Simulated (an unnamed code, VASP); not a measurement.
NaB4: VASP beside the unnamed code

```
CELL_PARAMETERS angstrom
5.07622 -0.81141 0.17061
-1.12132 4.15143 -0.37298
-2.16756 -0.37536 2.37816
ATOMIC_POSITIONS crystal
Na 0.00000 0.00000 0.50000
B 0.50000 0.50000 0.50000
B 0.00000 0.50000 0.00000
B 0.50000 0.00000 0.50000
B 0.00000 0.50000 0.50000
```

Alike in both runs: functional PBE; k mesh 5 × 4 × 5; occupations gaussian, width 0.2 eV; no spin polarisation.

The unnamed code relaxed the structure, and its values are those at the end. VASP's run is a single point on that final structure, the one shown.

|  | VASP | unnamed code |
| --- | --- | --- |
| version | VASP 6.6.1 | unnamed code |
| potentials or method | VASP PAW PBE potentials, release 64 (Na_pv, B) | scalar-relativistic, plane waves, PAW |
| plane-wave cutoff (eV) | 500 | 420 |
| valence electrons in the cell | 19 | 21 |

The unnamed code gave:

| Property | Result |
| --- | --- |
| gap on the k mesh at the Fermi level (eV) | none |
| pressure (GPa) | 0.1 |

Question: What did VASP give for the same quantities?

Answer: gap on the k mesh at the Fermi level (eV): none; pressure (GPa): 0.2.

A gap of «none» marks a metal or a gap that the smearing closes. With one functional, cell and mesh, what is left measures potentials, basis and numerics. VASP's potentials hold 19 valence electrons a cell and the unnamed code's 21, so a difference there can come from the potentials and not from the codes.

The k mesh is coarse, so the values compare programs but aren't converged.

Cost of the runs:

|  | VASP | unnamed code |
| --- | --- | --- |
| wall time | not given | 49 s |
| run on | 1 core | 1 thread |
| processor | Intel Xeon 8259CL | Arm Neoverse V1 |
| launch command | `mpirun -np 1 vasp_std > vasp.out` | `dft run input.yaml --threads 1 --pin off --max-ram 2560MiB --backend cpu --events-out ev --progress --plain --runs-dir out` |

Each run was timed once on a host shared with other jobs, which can slow it. The unnamed code's time covers its whole relaxation, of 17 steps. The unnamed code was a development build.
